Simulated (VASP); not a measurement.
Runs of VASP 6.6.1 on BaTiO3. The typed cell holds 5 atoms: a = 4.004 Å, b = 4.004 Å, c = 4.004 Å, α = 89.85°, β = 89.85°, γ = 89.85°. 

| task | level | potentials or basis | U | cell | k mesh | cutoff (eV) | gap on the mesh (eV) | pressure (GPa) | relaxed volume (Å³/atom) | largest force (eV/Å) |
| --- | --- | --- | --- | --- | --- | --- | --- | --- | --- | --- |
| single point | r2SCAN+U | VASP PAW PBE potentials, release 64 (Ba_sv, Ti_sv, O) | Ti d U = 5.0 eV | as given | 7 × 7 × 7 | 520 | 3.77 | 13.7 | - | 4.03 |
| relaxation of cell and atoms | BLYP+D3(BJ) | VASP PAW PBE potentials, release 64 (Ba_sv, Ti_sv, O) | - | relaxed | 7 × 7 × 7 | 600 | 2.35 | 0.0 | 13.20 | 0.01 |
| single point | PBE | VASP PAW PBE potentials, release 64 (Ba_sv, Ti_sv, O) | - | as given | 5 × 5 × 5 | 520 | (b) | (a) | - | 2.32 |
| relaxation of cell and atoms | LDA | VASP PAW LDA potentials, release 64 (Ba_sv, Ti_sv, O) | - | relaxed | 7 × 7 × 7 | 600 | (c) | 0.0 | 12.42 | 0.01 |

Alike in all rows: no spin polarisation; smearing fermi-dirac 0.05 eV.

Question: Fill in the values left out.

Answer: (a) 11.4; (b) 2.82; (c) 2.09.

Caveats: spin-orbit coupling is left out, which moves the levels of the heavy elements; the PAW data sets were made with another functional, which shifts forces and pressure a little (at least some runs); the stress differs along the axes, from 11 to 17 GPa (at least some runs); the cell stands under pressure (at least some runs); forces of over 1 eV/Å act on the atoms, so gaps and moduli don't describe the material at rest (at least some runs).

A k mesh can miss the band edges, and the runs leave out spin-orbit coupling on Ba.

Wall times with 5 atoms in the input: PBE single point, 72 s; r2SCAN+U single point, 6.8 min; LDA cell relaxation, 51 min; BLYP+D3(BJ) cell relaxation, 82 min. They ran on one MPI rank of various AMD EPYC and Intel Xeon processors. Launch command: `mpirun -np 1 vasp_std > vasp.out`. The times give a sense of scale, and aren't a controlled comparison. The hosts were shared with other jobs, which can slow a run.
